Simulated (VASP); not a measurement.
# BeGa15HN16 (a cell with a defect) in VASP: single point with PBE

Aim: the single point of BeGa15HN16 (a cell with a defect) with PBE.

Program: VASP 6.6.1. These are calculated values, not measurements. Logs are shortened: lines on timing, memory, paths and dates and some standing lists are left out, and cuts for length are marked.

**1. The cell of the first run**

The cell holds a defect, 33 atoms: a = 6.437 Å, b = 6.437 Å, c = 10.487 Å, α = 90.00°, β = 90.00°, γ = 120.00°.

**2. Single point, PBE**

INCAR reads:

```
SYSTEM = BeGa15HN16
PREC = Accurate
ENCUT = 520
EDIFF = 1E-6
ISMEAR = -1
SIGMA = 0.01
LREAL = Auto
LASPH = .TRUE.
NELM = 120
ALGO = Normal
ISIF = 2
LWAVE = .FALSE.
LCHARG = .FALSE.
GGA = PE
NBANDS = 161
GGA_COMPAT = .FALSE.
```

KPOINTS reads:

```
Automatic mesh
0
Gamma
  2 2 2
  0.5 0.5 0.5
```

POSCAR reads:

```
BeGa15HN16
1.0
    6.4372426918      0.0000000000      0.0000000000
   -3.2186213459      5.5748157015      0.0000000000
    0.0000000000      0.0000000000     10.4870679887
Ga N Be H
15 16 1 1
Direct
    0.3408244924      0.1681455918      0.2410541566
    0.1628578739      0.3463192551      0.5050655274
    0.3479651465      0.1723989367      0.7443812931
    0.1692049171      0.3362108211      0.9981671376
    0.3370046570      0.6673369487      0.2485638348
    0.1584063750      0.8157243064      0.5047682297
    0.3422705919      0.6702009872      0.7524032667
    0.1685201193      0.8359277445      0.9981887309
    0.8354197777      0.1716036595      0.2550545994
    0.8377129555      0.1697585491      0.7479313637
    0.6707425779      0.3370670208      0.9980684743
    0.8331351836      0.6610465769      0.2550741766
    0.6681254399      0.8368435737      0.5015628868
    0.8363245963      0.6654246537      0.7481214436
    0.6723422659      0.8383043804      1.0015886473
    0.2596982511      0.1281475175      0.4263291716
    0.1684045528      0.3342371666      0.1875992619
    0.3385231662      0.1703214956      0.9357927416
    0.1750575917      0.3376323866      0.6905804454
    0.3363250197      0.6705453202      0.4382003650
    0.1664365192      0.8307041792      0.1874508261
    0.3389451050      0.6710442793      0.9400381781
    0.1731670979      0.8345869778      0.6900163347
    0.8223032793      0.1810794153      0.4450958575
    0.6710229322      0.3344173045      0.1867173355
    0.8365484781      0.1698651558      0.9373649058
    0.6784969336      0.3388155111      0.6766594848
    0.8157860936      0.6422539637      0.4440318934
    0.6733550166      0.8368281009      0.1919297400
    0.8359604237      0.6694204166      0.9373563372
    0.6729016827      0.8362717808      0.6896610981
    0.7317187869      0.3676272313      0.5137275967
    0.0838244237      0.0434389136      0.3923805341
```

Potentials or basis: VASP PAW PBE potentials, release 64 (Ga_d, N, Be, H).

Run with:

```sh
$ cat potpaw_PBE.64/Ga_d/POTCAR potpaw_PBE.64/N/POTCAR potpaw_PBE.64/Be/POTCAR potpaw_PBE.64/H/POTCAR > POTCAR
$ mpirun -np 1 vasp_std > vasp.out
```

OUTCAR:

```text
SYSTEM = BeGa15HN16
   PREC = Accurate
   ENCUT = 520
   EDIFF = 1E-6
   ISMEAR = -1
   LREAL = Auto
   LASPH = .TRUE.
   NELM = 120
   ISIF = 2
   GGA = PE

 ion  position               nearest neighbor table
   1  0.341  0.168  0.241-  25 1.93  21 1.96  17 1.97  16 1.99
   2  0.163  0.346  0.505-  20 1.94  19 1.95  16 1.98  24 2.00
   3  0.348  0.172  0.744-  19 1.97  23 1.97  27 1.97  18 2.01
   4  0.169  0.336  0.998-  26 1.96  22 1.96  18 1.98  17 1.99
   5  0.337  0.667  0.249-  17 1.96  29 1.97  21 1.97  20 1.99
   6  0.158  0.816  0.505-  20 1.93  23 1.95  16 1.96  28 2.01
[... 23 lines left out ...]
  30  0.836  0.669  0.937-  11 1.96   8 1.96  15 1.97  14 1.98
  31  0.673  0.836  0.690-  10 1.96   7 1.96  14 1.96  13 1.97
  32  0.732  0.368  0.514-  28 1.73  24 1.73  27 1.73
  33  0.084  0.043  0.392-  16 1.04

  LATTYP: Found a hexagonal cell.
 ALAT       =     6.4372426918
 C/A-ratio  =     1.6291242215

  Lattice vectors:

 A1 = (   6.4372426918,   0.0000000000,   0.0000000000)
 A2 = (  -3.2186213459,   5.5748157015,   0.0000000000)
 A3 = (   0.0000000000,   0.0000000000,  10.4870679887)

Analysis of symmetry for initial positions (statically):
=====================================================================
 Subroutine PRICEL returns:
 Original cell was already a primitive cell.

 Routine SETGRP: Setting up the symmetry group for a
 hexagonal supercell.

 Subroutine GETGRP returns: Found  1 space group operations
 (whereof  1 operations were pure point group operations)
 out of a pool of 24 trial point group operations.

The static configuration has the point symmetry C_1 .

Analysis of symmetry for dynamics (positions and initial velocities):
=====================================================================
 Subroutine PRICEL returns:
 Original cell was already a primitive cell.

 Routine SETGRP: Setting up the symmetry group for a
 hexagonal supercell.

 Subroutine GETGRP returns: Found  1 space group operations
 (whereof  1 operations were pure point group operations)
 out of a pool of 24 trial point group operations.

The dynamic configuration has the point symmetry C_1 .

 Subroutine INISYM returns: Found  1 space group operations
[... 144 lines left out ...]
   ENCUT  =  520.0 eV  38.22 Ry    6.18 a.u.  11.97 11.97 19.50*2*pi/ulx,y,z
   NELM   =    120;   NELMIN=  2; NELMDL= -5     # of ELM steps
   EDIFF  = 0.1E-05   stopping-criterion for ELM
   LREAL  =      T    real-space projection
   EDIFFG = 0.1E-04   stopping-criterion for IOM
   NSW    =      0    number of steps for IOM
   IBRION =     -1    ionic relax: 0-MD 1-quasi-New 2-CG
   NFREE  =      0    steps in history (QN), initial steepest desc. (CG)
   ISIF   =      2    stress and relaxation
   ISYM   =      2    0-nonsym 1-usesym 2-fastsym
   POTIM  = 0.5000    time-step for ionic-motion
   TEBEG  =    0.0;   TEEND  =   0.0 temperature during run
   PSTRESS=    0.0 pullay stress
   NELECT =     278.0000    total number of electrons
   NUPDOWN=      -1.0000    fix difference up-down
   EMIN   =  10.00;   EMAX   =-10.00  energy-range for DOS
   EFERMI =   0.00;   METHOD = LEGACY
   ISMEAR =    -1;   SIGMA  =   0.01  broadening in eV -4-tet -1-fermi 0-gaus
   EFERMI_NEDOS =   21; number of points for ismear=-14 and -15
   IALGO  =     38    algorithm
   IMIX   =      4    mixing-type and parameters
     AMIX     =   0.40;   BMIX     =  1.00
     AMIX_MAG =   1.60;   BMIX_MAG =  1.00
  volume/ion in A,a.u.               =      11.40        76.96
  Fermi-wavevector in a.u.,A,eV,Ry     =   1.479886  2.796579 29.797611  2.190063
  Thomas-Fermi vector in A             =   2.593988
   LORBIT       =      0    0 simple, 1 ext, 2 COOP (PROOUT), +10 PAW based schemes
   GGA     = PE    functional components
   LHFCALC =     F    Hartree Fock is set to
   AEXX    =    0.0000 exact exchange contribution
   IVDW    =     0    specifies the selected vdW correction
   LEPSILON=     F    determine dielectric tensor
   LRPA    =     F    only Hartree local field effects (RPA)
 non-spin polarized calculation
  energy-cutoff  :      520.00
  volume of cell :      376.34
 maximum number of plane-waves:     10144
   NGX = 23   NGY = 23   NGZ = 39

 number of electron     278.0000030 magnetization

 Free energy of the ion-electron system (eV)
  ---------------------------------------------------
  ext. energy  EPLUGINS =         0.00000000
  ---------------------------------------------------
  free energy    TOTEN  =      -198.82079343 eV

  energy without entropy =     -198.82079343  energy(sigma->0) =     -198.82079343

 E-fermi :   4.8970     XC(G=0): -11.3945

 val. band max:        4.6279399102   @ k =  -0.2500   0.0000   0.2500
 cond. band min:       7.8210637140   @ k =   0.2500  -0.2500   0.2500
 fundamental gap:      3.1931238037
 Fermi energy:         4.8969689404

 k-point     1 :       0.2500    0.2500    0.2500
  band No.  band energies     occupation
      1     -11.4196      2.00000
      2     -10.4476      2.00000
      3     -10.3253      2.00000
      4     -10.2479      2.00000
      5     -10.1848      2.00000
      6     -10.1134      2.00000
[... 1837 lines left out ...]
    150      10.1126      0.00000
    151      10.1839      0.00000
 [bands above 151 left out]

------------------------ aborting loop because EDIFF is reached ----------------------------------------

  FORCE on cell =-STRESS in cart. coord.  units (eV):
  Direction    XX          YY          ZZ          XY          YZ          ZX
  --------------------------------------------------------------------------------------
  -------------------------------------------------------------------------------------
  Total       -0.4742290     -1.0784269     -2.6656215      0.7645380      0.6677236      1.0180095
  in kB       -2.0188970     -4.5911008    -11.3481373      3.2548065      2.8426462      4.3338906
  external PRESSURE =      -5.9860451 kB  Pullay stress =       0.0000000 kB

 VOLUME and BASIS-vectors are now :
 -----------------------------------------------------------------------------
  energy-cutoff  :      520.00
  volume of cell :      376.34
      direct lattice vectors                 reciprocal lattice vectors
     6.437242692  0.000000000  0.000000000     0.155346015  0.089689064  0.000000000
    -3.218621346  5.574815702  0.000000000     0.000000000  0.179378127  0.000000000
     0.000000000  0.000000000 10.487067989     0.000000000  0.000000000  0.095355537

 POSITION                                       TOTAL-FORCE (eV/Angst)
 -----------------------------------------------------------------------------------
      1.65277      0.93738      2.52795        -0.077503      0.000125      0.011398
     -0.06631      1.93067      5.29666         0.024496     -0.025065      0.046367
      1.68505      0.96109      7.80638        -0.057286      0.010801      0.068209
      0.00708      1.87431     10.46785         0.054762     -0.017433      0.064034
      0.02148      3.72028      2.60671        -0.057202      0.043701      0.062864
     -1.60581      4.54751      5.29354        -0.013148     -0.076915      0.062832
[... 25 lines left out ...]
      3.52700      2.04945      5.38750         0.045683     -0.002182      0.026916
      0.39978      0.24216      4.11492         0.139641      0.065980      0.042512
 -----------------------------------------------------------------------------------
    total drift:                               -0.003675     -0.005465     -0.003606

  FREE ENERGIE OF THE ION-ELECTRON SYSTEM (eV)
  ---------------------------------------------------
  free  energy   TOTEN  =      -198.8207934295 eV

  energy  without entropy=     -198.8207934295  energy(sigma->0) =     -198.82079343
```

OSZICAR:

```text
N       E                     dE             d eps       ncg     rms          rms(c)
DAV:   1     0.483699684635E+04    0.48370E+04   -0.10600E+05  4112   0.314E+03
DAV:   2     0.112323392561E+04   -0.37138E+04   -0.35298E+04  3864   0.941E+02
DAV:   3    -0.527258024455E+02   -0.11760E+04   -0.11135E+04  4752   0.321E+02
[... 11 lines left out ...]
DAV:  15    -0.198820788815E+03   -0.49603E-05   -0.31392E-04  6432   0.151E-01    0.410E-02
DAV:  16    -0.198820787478E+03    0.13376E-05   -0.60052E-05  5416   0.917E-02    0.695E-03
DAV:  17    -0.198820792454E+03   -0.49761E-05   -0.50424E-05  4680   0.654E-02    0.449E-03
DAV:  18    -0.198820793524E+03   -0.10702E-05   -0.12052E-05  3872   0.244E-02    0.397E-03
DAV:  19    -0.198820793430E+03    0.94478E-07   -0.15375E-06  2520   0.194E-02
   1 F= -.19882079E+03 E0= -.19882079E+03  d E =-.196003E-12
```

Wall time 35 min (1 thread of Intel Xeon Platinum 8488C (Sapphire Rapids), shared host); peak memory 0.71 GiB.

Results:

```yaml
Free_energy: -198.8208 eV
Pressure: -0.6 GPa
Largest_force: 0.444 eV/Å
Band_gap_on_the_k_mesh: 3.19 eV
```

Forces in eV/Å, atoms in the order of the input:
```
Ga  -0.078  0.000  0.011
Ga   0.024 -0.025  0.046
Ga  -0.057  0.011  0.068
Ga   0.055 -0.017  0.064
Ga  -0.057  0.044  0.063
Ga  -0.013 -0.077  0.063
Ga  -0.058  0.040  0.058
Ga   0.058 -0.030  0.063
Ga  -0.049  0.030  0.064
Ga  -0.062  0.035  0.048
Ga   0.051 -0.029  0.048
Ga  -0.024  0.045  0.005
Ga   0.025  0.002  0.094
Ga  -0.037  0.048  0.040
Ga   0.049 -0.034  0.046
N   -0.356  0.047 -0.262
N    0.017  0.007 -0.084
N   -0.008 -0.005 -0.054
N   -0.005  0.005 -0.066
N    0.094 -0.079 -0.087
N    0.029  0.023 -0.081
N    0.000 -0.013 -0.040
N    0.036  0.014  0.018
N   -0.065  0.074  0.006
N   -0.041 -0.013 -0.030
N    0.002  0.008 -0.066
N    0.010 -0.024 -0.139
N    0.292 -0.105  0.173
N   -0.003 -0.030 -0.030
N   -0.006 -0.006 -0.048
N   -0.010 -0.009 -0.063
Be   0.046 -0.002  0.027
H    0.140  0.066  0.043
```

Stress tensor (GPa, compression positive):
```
-0.20  0.33  0.43
 0.33 -0.46  0.28
 0.43  0.28 -1.13
```

Levels at points of the mesh, in eV from the valence-band top:
| k point | band 135 | band 136 | band 137 | band 138 | band 139 | band 140 | band 141 | band 142 | band 143 | band 144 |
| --- | --- | --- | --- | --- | --- | --- | --- | --- | --- | --- |
| (0.25, 0.25, 0.25) | -0.85 | -0.81 | -0.77 | -0.44 | -0.32 | 4.15 | 4.80 | 4.93 | 5.09 | 5.13 |

Caveat: the k points lie up to 0.56 Å⁻¹ apart.
